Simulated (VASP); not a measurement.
# Ca3ZrN3 in VASP: notebook

The runs below take Ca3ZrN3 through single point, with PBE.

Everything below comes from runs of VASP 6.6.1. Logs are shortened: lines on timing, memory, paths and dates and some standing lists are left out, and cuts for length are marked.

### 1 The cell of the first run

Symmetry: R3m, No. 160, trigonal system. The conventional cell has a = 6.874 Å, b = 6.874 Å, c = 8.428 Å, α = 90.00°, β = 90.00°, γ = 120.00°. Ca (site symmetry m) has 4 N at 2.42 to 2.46 Å and 4 Zr at 3.28 to 3.60 Å and 8 Ca at 3.43 to 3.45 Å within 3.6 Å. Within 2.8 Å of Zr (site symmetry 3m) lie 6 N at 2.13 to 2.75 Å. Within 2.8 Å of N (site symmetry m) lie 2 Zr at 2.13 to 2.75 Å and 4 Ca at 2.42 to 2.46 Å.

### 2 Single point, PBE

INCAR

```
SYSTEM = Ca3ZrN3
ALGO = Normal ; EDIFF = 1E-7
ENCUT = 520 ; GGA = PE
ISIF = 2 ; ISMEAR = 0
LASPH = .TRUE. ; LCHARG = .TRUE.
LELF = .TRUE. ; LREAL = .FALSE.
LVHAR = .TRUE. ; LWAVE = .FALSE.
NBANDS = 38 ; NELM = 80
PREC = Accurate ; SIGMA = 0.1
```

KPOINTS

```
k-points
0
G
  6 6 6
  0 0 0
```

POSCAR

```
Ca3ZrN3
1.0
    3.4369241986      1.9843091112      2.8091994432
   -3.4369241986      1.9843091112      2.8091994432
    0.0000000000     -3.9686182224      2.8091994432
Ca Zr N
3 1 3
Direct
    0.4957495946      0.9970665543      0.4957495946
    0.4957495946      0.4957495946      0.9970665543
    0.9970665543      0.4957495946      0.4957495946
    0.9728984194      0.9728984194      0.9728984194
    0.0005840594      0.5375622470      0.0005840594
    0.0005840594      0.0005840594      0.5375622470
    0.5375622470      0.0005840594      0.0005840594
```

Potentials or basis: VASP PAW PBE potentials, release 64 (Ca_sv, Zr_sv, N).

The run is started by

```
$ cat potpaw_PBE.64/Ca_sv/POTCAR potpaw_PBE.64/Zr_sv/POTCAR potpaw_PBE.64/N/POTCAR > POTCAR
$ mpirun -np 1 vasp_std > vasp.out
```

OUTCAR:

```text
SYSTEM = Ca3ZrN3
   EDIFF = 1E-7
   ENCUT = 520
   GGA = PE
   ISIF = 2
   ISMEAR = 0
   LASPH = .TRUE.
   LREAL = .FALSE.
   NELM = 80
   PREC = Accurate

 ion  position               nearest neighbor table
   1  0.496  0.997  0.496-   7 2.42   6 2.42   7 2.46   6 2.46   4 3.28   4 3.44   4 3.44
   2  0.496  0.496  0.997-   5 2.42   7 2.42   5 2.46   7 2.46   4 3.28   4 3.44   4 3.44
   3  0.997  0.496  0.496-   5 2.42   6 2.42   5 2.46   6 2.46   4 3.28   4 3.44   4 3.44
   4  0.973  0.973  0.973-   6 2.13   5 2.13   7 2.13   6 2.75   7 2.75   5 2.75   2 3.28   3 3.28
                             1 3.28   1 3.44   3 3.44   3 3.44   1 3.44   2 3.44   2 3.44
   5  0.001  0.538  0.001-   4 2.13   3 2.42   2 2.42   3 2.46   2 2.46   4 2.75
   6  0.001  0.001  0.538-   4 2.13   3 2.42   1 2.42   3 2.46   1 2.46   4 2.75
   7  0.538  0.001  0.001-   4 2.13   1 2.42   2 2.42   1 2.46   2 2.46   4 2.75

  LATTYP: Found a trigonal (rhomboedric) cell.
 ALAT       =     4.8622558661
 COS(alpha) =     0.0007036859

  Lattice vectors:

 A1 = (   3.4369241986,   1.9843091112,   2.8091994432)
 A2 = (  -3.4369241986,   1.9843091112,   2.8091994432)
 A3 = (   0.0000000000,  -3.9686182224,   2.8091994432)

Analysis of symmetry for initial positions (statically):
=====================================================================
 Subroutine PRICEL returns:
 Original cell was already a primitive cell.

 Routine SETGRP: Setting up the symmetry group for a
 trigonal (rhombohedral) supercell.

 Subroutine GETGRP returns: Found  6 space group operations
 (whereof  6 operations were pure point group operations)
 out of a pool of 12 trial point group operations.

The static configuration has the point symmetry C_3v.

Analysis of symmetry for dynamics (positions and initial velocities):
=====================================================================
 Subroutine PRICEL returns:
 Original cell was already a primitive cell.

 Routine SETGRP: Setting up the symmetry group for a
 trigonal (rhombohedral) supercell.

 Subroutine GETGRP returns: Found  6 space group operations
 (whereof  6 operations were pure point group operations)
 out of a pool of 12 trial point group operations.

The dynamic configuration has the point symmetry C_3v.

 Subroutine INISYM returns: Found  6 space group operations
 (whereof  6 operations are pure point group operations),
 and found     1 'primitive' translations

----------------------------------------------------------------------------------------

                                     Primitive cell

  volume of cell :     114.9511

  direct lattice vectors                    reciprocal lattice vectors
     3.436924199  1.984309111  2.809199443     0.145478914  0.083992290  0.118657767
    -3.436924199  1.984309111  2.809199443    -0.145478914  0.083992290  0.118657767
     0.000000000 -3.968618222  2.809199443     0.000000000 -0.167984580  0.118657767

  length of vectors
     4.862255866  4.862255866  4.862255866     0.205665955  0.205665955  0.205665955

  position of ions in fractional coordinates (direct lattice)
     0.495749595  0.997066554  0.495749595
     0.495749595  0.495749595  0.997066554
     0.997066554  0.495749595  0.495749595
     0.972898419  0.972898419  0.972898419
     0.000584059  0.537562247  0.000584059
     0.000584059  0.000584059  0.537562247
     0.537562247  0.000584059  0.000584059

  ion indices of the primitive-cell ions
   primitive index   ion index
                 1           1
                 2           2
                 3           3
                 4           4
                 5           5
                 6           6
                 7           7

----------------------------------------------------------------------------------------

 KPOINTS: k-points

Automatic generation of k-mesh.
 Grid dimensions read from file:
 generate k-points for:    6    6    6

 Generating k-lattice:

  Cartesian coordinates                     Fractional coordinates (reciprocal lattice)
     0.024246486  0.013998715  0.019776295     0.166666667  0.000000000 -0.000000000
    -0.024246486  0.013998715  0.019776295     0.000000000  0.166666667 -0.000000000
     0.000000000 -0.027997430  0.019776295    -0.000000000 -0.000000000  0.166666667

  Length of vectors
     0.034277659  0.034277659  0.034277659

  Shift w.r.t. Gamma in fractional coordinates (k-lattice)
     0.000000000  0.000000000  0.000000000

 Subroutine IBZKPT returns following result:
 ===========================================

 Found     32 irreducible k-points:

 Following reciprocal coordinates:
            Coordinates               Weight
  0.000000  0.000000  0.000000      1.000000
  0.166667  0.000000  0.000000      6.000000
  0.333333  0.000000  0.000000      6.000000
  0.500000  0.000000  0.000000      3.000000
  0.166667  0.166667  0.000000      6.000000
  0.333333  0.166667  0.000000     12.000000
[... 16 lines left out ...]
[... 37 lines left out ...]
   EFERMI_NEDOS =   21; number of points for ismear=-14 and -15
   IALGO  =     38    algorithm
   IMIX   =      4    mixing-type and parameters
     AMIX     =   0.40;   BMIX     =  1.00
     AMIX_MAG =   1.60;   BMIX_MAG =  1.00
  volume/ion in A,a.u.               =      16.42       110.82
  Fermi-wavevector in a.u.,A,eV,Ry     =   1.295772  2.448655 22.844540  1.679026
  Thomas-Fermi vector in A             =   2.427271
   LORBIT       =      0    0 simple, 1 ext, 2 COOP (PROOUT), +10 PAW based schemes
   GGA     = PE    functional components
   LHFCALC =     F    Hartree Fock is set to
   AEXX    =    0.0000 exact exchange contribution
   IVDW    =     0    specifies the selected vdW correction
   LEPSILON=     F    determine dielectric tensor
   LRPA    =     F    only Hartree local field effects (RPA)
 non-spin polarized calculation
 Gauss-broadening in eV      SIGMA  =   0.10
  energy-cutoff  :      520.00
  volume of cell :      114.95
 maximum number of plane-waves:      3136
   NGX = 19   NGY = 19   NGZ = 19

 number of electron      56.9999999 magnetization

 Free energy of the ion-electron system (eV)
  ---------------------------------------------------
  ext. energy  EPLUGINS =         0.00000000
  ---------------------------------------------------
  free energy    TOTEN  =       -46.61813713 eV

  energy without entropy =      -46.60944870  energy(sigma->0) =      -46.61379292

 E-fermi :   5.0182     XC(G=0): -10.3154

 val. band max:        4.9977959279   @ k =   0.3333   0.3333   0.0000
 cond. band min:       5.0243748931   @ k =  -0.3333   0.3333   0.0000
 fundamental gap:      0.0265789651
 Fermi energy:         5.0182386754

 k-point     1 :       0.0000    0.0000    0.0000
  band No.  band energies     occupation
      1     -43.5365      2.00000
      2     -34.6968      2.00000
      3     -34.6140      2.00000
      4     -34.6140      2.00000
      5     -21.6774      2.00000
      6     -21.6313      2.00000
[... 30 lines left out ...]
     37       9.2700      0.00000
     38       9.6228      0.00000

 k-point     2 :       0.1667    0.0000    0.0000
  band No.  band energies     occupation
      1     -43.5364      2.00000
      2     -34.6920      2.00000
      3     -34.6189      2.00000
      4     -34.6138      2.00000
      5     -21.6785      2.00000
      6     -21.6336      2.00000
[... 30 lines left out ...]
     37       9.4131      0.00000
     38      10.0239      0.00000

 k-point     3 :       0.3333    0.0000    0.0000
  band No.  band energies     occupation
      1     -43.5363      2.00000
      2     -34.6794      2.00000
      3     -34.6314      2.00000
      4     -34.6135      2.00000
      5     -21.6814      2.00000
      6     -21.6377      2.00000
[... 30 lines left out ...]
     37       9.2015      0.00000
[... 781 lines left out ...]
 k-point    23 :       0.5000    0.5000    0.1667
  band No.  band energies     occupation
      1     -43.5359      2.00000
      2     -34.6415      2.00000
      3     -34.6408      2.00000
      4     -34.6403      2.00000
      5     -21.6932      2.00000
      6     -21.6523      2.00000
[... 30 lines left out ...]
     37      10.1658      0.00000
     38      10.2990      0.00000

 k-point    24 :      -0.3333    0.5000    0.1667
  band No.  band energies     occupation
      1     -43.5360      2.00000
      2     -34.6530      2.00000
      3     -34.6411      2.00000
      4     -34.6289      2.00000
      5     -21.6913      2.00000
      6     -21.6490      2.00000
[... 30 lines left out ...]
     37       9.7865      0.00000
     38      10.1994      0.00000

 [... further k-points ...]

------------------------ aborting loop because EDIFF is reached ----------------------------------------

  FORCE on cell =-STRESS in cart. coord.  units (eV):
  Direction    XX          YY          ZZ          XY          YZ          ZX
  --------------------------------------------------------------------------------------
  -------------------------------------------------------------------------------------
  Total        0.2675028      0.2675028      0.2595096     -0.0000000      0.0000000      0.0000000
  in kB        3.7284288      3.7284288      3.6170194     -0.0000000      0.0000000      0.0000000
  external PRESSURE =       3.6912923 kB  Pullay stress =       0.0000000 kB

 VOLUME and BASIS-vectors are now :
 -----------------------------------------------------------------------------
  energy-cutoff  :      520.00
  volume of cell :      114.95
      direct lattice vectors                 reciprocal lattice vectors
     3.436924199  1.984309111  2.809199443     0.145478914  0.083992290  0.118657767
    -3.436924199  1.984309111  2.809199443    -0.145478914  0.083992290  0.118657767
     0.000000000 -3.968618222  2.809199443     0.000000000 -0.167984580  0.118657767

 POSITION                                       TOTAL-FORCE (eV/Angst)
 -----------------------------------------------------------------------------------
     -1.72299      0.99477      5.58628        -0.001792      0.001035     -0.000601
      0.00000     -1.98954      5.58628        -0.000000     -0.002070     -0.000601
      1.72299      0.99477      5.58628         0.001792      0.001035     -0.000601
      0.00000      0.00000      8.19920        -0.000000      0.000000      0.023392
     -1.84555      1.06553      1.51340        -0.001508      0.000871     -0.007196
      0.00000     -2.13106      1.51340        -0.000000     -0.001742     -0.007196
      1.84555      1.06553      1.51340         0.001508      0.000871     -0.007196
 -----------------------------------------------------------------------------------
    total drift:                                0.000000      0.000000      0.000081

  FREE ENERGIE OF THE ION-ELECTRON SYSTEM (eV)
  ---------------------------------------------------
  free  energy   TOTEN  =       -46.6181371336 eV

  energy  without entropy=      -46.6094487027  energy(sigma->0) =      -46.61379292
```

Wall time 85 s (1 thread of AMD EPYC 9R45 (Zen 5), shared host); peak memory 0.25 GiB.

Results:

```
Free energy            : -46.6181 eV
Pressure               : 0.4 GPa
Largest force          : 0.023 eV/Å
Band gap on the k mesh : zero (an odd number of electrons rules out a gap without spin polarisation)
```

Forces in eV/Å, atoms in the order of the input:
```
Ca  -0.002  0.001 -0.001
Ca   0.000 -0.002 -0.001
Ca   0.002  0.001 -0.001
Zr   0.000  0.000  0.023
N   -0.002  0.001 -0.007
N    0.000 -0.002 -0.007
N    0.002  0.001 -0.007
```

Levels at points of the mesh, in eV from the Fermi level:
```csv
k point,band 25,band 26,band 27,band 28,band 29,band 30,band 31,band 32
"(0.00, 0.00, 0.00)",-1.61,-1.25,-0.98,-0.98,-0.76,1.17,1.27,1.27
"(0.50, 0.00, 0.00)",-1.87,-1.58,-1.43,-1.05,-0.25,1.63,2.27,2.85
"(0.50, 0.50, 0.00)",-1.92,-1.92,-1.76,-1.61,0.48,2.06,2.65,2.67
"(0.50, 0.50, 0.50)",-2.96,-1.78,-1.78,-1.76,1.01,2.38,2.39,2.39
```

Caveat: an odd number of electrons without spin polarisation forces a metal; a magnetic or distorted state may lie lower.

### 3 Single point, PBE

INCAR

```
SYSTEM = Ca3ZrN3
ALGO     = Normal         ! electronic algorithm
EDIFF    = 1E-7           ! SCF threshold, eV
ENCUT    = 520            ! plane-wave cutoff, eV
GGA      = PE             ! functional
ISIF     = 2              ! what is computed and relaxed
ISMEAR   = 0              ! smearing method
LASPH    = .True.         ! aspherical terms in the spheres
LCHARG   = .True.         ! write CHGCAR
LELF     = .True.         ! ELF
LREAL    = .False.        ! projectors in reciprocal space
LVHAR    = .True.       
LWAVE    = .False.        ! write WAVECAR
NBANDS   = 38             ! bands
NELM     = 100            ! most SCF steps
PREC     = Accurate       ! precision mode
SIGMA    = 0.2            ! smearing width, eV
```

KPOINTS

```
k-points
0
Gamma
  6 6 6
  0 0 0
```

POSCAR is that of step 2.

Potentials or basis: VASP PAW PBE potentials, release 64 (Ca_sv, Zr_sv, N).

The run is started by

```
$ cat potpaw_PBE.64/Ca_sv/POTCAR potpaw_PBE.64/Zr_sv/POTCAR potpaw_PBE.64/N/POTCAR > POTCAR
$ mpirun -np 1 vasp_std > vasp.out
```

Run time: 82 s. Hardware: 1 thread of AMD EPYC 9R45 (Zen 5), shared host; peak memory 0.25 GiB.

Results (log left out):

```yaml
Free_energy: -46.6303 eV
Pressure: 0.4 GPa
Largest_force: 0.024 eV/Å
Band_gap_on_the_k_mesh: zero (an odd number of electrons rules out a gap without spin polarisation)
```

Forces on the atoms (eV/Å):
```
Ca  -0.001  0.001 -0.001
Ca   0.000 -0.002 -0.001
Ca   0.001  0.001 -0.001
Zr   0.000  0.000  0.024
N   -0.003  0.002 -0.007
N    0.000 -0.003 -0.007
N    0.003  0.002 -0.007
```

Levels at points of the mesh, in eV from the Fermi level:
```
           k point  band 25  band 26  band 27  band 28  band 29  band 30  band 31  band 32
(0.00, 0.00, 0.00)    -1.60    -1.25    -0.97    -0.97    -0.76     1.18     1.27     1.27
(0.50, 0.00, 0.00)    -1.87    -1.57    -1.43    -1.04    -0.24     1.63     2.28     2.86
(0.50, 0.50, 0.00)    -1.92    -1.91    -1.75    -1.61     0.49     2.06     2.66     2.68
(0.50, 0.50, 0.50)    -2.96    -1.77    -1.77    -1.76     1.02     2.39     2.40     2.40
```

Caveat: an odd number of electrons without spin polarisation forces a metal; a magnetic or distorted state may lie lower.

### 4 Single point, PBE

INCAR

```
PREC     = Accurate       # precision mode
ENCUT    = 520            # plane-wave cutoff, eV
EDIFF    = 1E-7           # SCF threshold, eV
ISMEAR   = 0              # smearing method
SIGMA    = 0.2            # smearing width, eV
LREAL    = F              # projectors in reciprocal space
LASPH    = T              # aspherical terms in the spheres
NELM     = 80             # most SCF steps
ALGO     = Normal         # electronic algorithm
ISIF     = 2              # what is computed and relaxed
LWAVE    = F              # write WAVECAR
LCHARG   = T              # write CHGCAR
GGA      = PE             # functional
LELF     = T              # ELF
LVHAR    = T            
NBANDS   = 38             # bands
```

KPOINTS

```
Automatic mesh
0
Gamma
  4 4 4
```

POSCAR

```
Ca3ZrN3
1.0
    4.8614361398     -0.0012068275     -0.0020027432
   -0.0011925348      4.8613032808      0.0011800989
   -0.0020382746      0.0012196202      4.8622569048
Ca Zr N
3 1 3
Direct
   -0.0029949438      0.5043072054      0.5043495569
    0.4957103749      0.0029760090      0.5043275313
    0.4956785305      0.5043083578      0.0029779124
   -0.0270468043      0.0270323151      0.0271235235
    0.5373558573     -0.0006427785     -0.0006685189
    0.0006342603      0.4626546078     -0.0006387310
    0.0006627250     -0.0006357167      0.4625287258
```

The run is started by

```
$ cat potpaw_PBE.64/Ca_sv/POTCAR potpaw_PBE.64/Zr_sv/POTCAR potpaw_PBE.64/N/POTCAR > POTCAR
$ mpirun -np 1 vasp_std > vasp.out
```

Wall time 89 s (1 thread of AMD EPYC 9R45 (Zen 5), shared host); peak memory 0.26 GiB.

It converged, with:

```
Free energy            : -46.6395 eV
Pressure               : 0.4 GPa
Largest force          : 0.020 eV/Å
Band gap on the k mesh : zero (an odd number of electrons rules out a gap without spin polarisation)
```

Forces on the atoms (eV/Å):
```
Ca   0.001  0.001  0.000
Ca  -0.001  0.000  0.000
Ca  -0.001  0.001  0.000
Zr   0.011 -0.011 -0.012
N    0.000  0.005  0.005
N   -0.005  0.000  0.005
N   -0.005  0.005  0.002
```

Levels at points of the mesh, in eV from the Fermi level:
| k point | band 24 | band 25 | band 26 | band 27 | band 28 | band 29 | band 30 | band 31 | band 32 | band 33 |
| --- | --- | --- | --- | --- | --- | --- | --- | --- | --- | --- |
| (0.00, 0.00, 0.00) | -1.59 | -1.59 | -1.24 | -0.97 | -0.97 | -0.76 | 1.18 | 1.28 | 1.28 | 3.37 |
| (0.50, 0.00, 0.00) | -2.01 | -1.86 | -1.57 | -1.42 | -1.04 | -0.23 | 1.64 | 2.29 | 2.87 | 2.97 |
| (0.00, 0.50, 0.00) | -2.01 | -1.86 | -1.57 | -1.42 | -1.04 | -0.23 | 1.64 | 2.29 | 2.87 | 2.97 |
| (0.50, 0.50, 0.00) | -2.65 | -1.91 | -1.91 | -1.75 | -1.60 | 0.49 | 2.07 | 2.67 | 2.69 | 3.19 |
| (0.00, 0.00, 0.50) | -2.01 | -1.86 | -1.57 | -1.42 | -1.04 | -0.23 | 1.64 | 2.29 | 2.87 | 2.97 |
| (0.50, 0.00, 0.50) | -2.65 | -1.91 | -1.91 | -1.75 | -1.61 | 0.49 | 2.07 | 2.67 | 2.69 | 3.20 |
| (0.00, 0.50, 0.50) | -2.65 | -1.91 | -1.91 | -1.75 | -1.61 | 0.49 | 2.07 | 2.67 | 2.69 | 3.20 |
| (0.50, 0.50, 0.50) | -2.95 | -2.95 | -1.77 | -1.77 | -1.75 | 1.03 | 2.40 | 2.41 | 2.41 | 3.93 |

Caveat: an odd number of electrons without spin polarisation forces a metal; a magnetic or distorted state may lie lower.

### 5 The runs side by side

| cell | k mesh | smearing | gap on the mesh (eV) | pressure (GPa) | largest force (eV/Å) |
| --- | --- | --- | --- | --- | --- |
| a = 4.862 Å, 7 atoms, atomic positions A | 6 × 6 × 6 | gaussian 0.1 eV | none | 0.4 | 0.02 |
| a = 4.862 Å, 7 atoms, atomic positions A | 6 × 6 × 6 | gaussian 0.2 eV | none | 0.4 | 0.02 |
| a = 4.861, b = 4.861, c = 4.862 Å, 7 atoms, atomic positions B | 4 × 4 × 4 | gaussian 0.2 eV | none | 0.4 | 0.02 |

Alike in all rows: task single point; level PBE; potentials or basis VASP PAW PBE potentials, release 64 (Ca_sv, Zr_sv, N); no spin polarisation; cutoff (eV) 520.

Caveats: an odd number of electrons without spin polarisation forces a metal; a magnetic or distorted state may lie lower.

Absolute energies hang on the potentials; compare differences alone.

The gap in the log of VASP goes by the Fermi energy; the results here count the filled bands.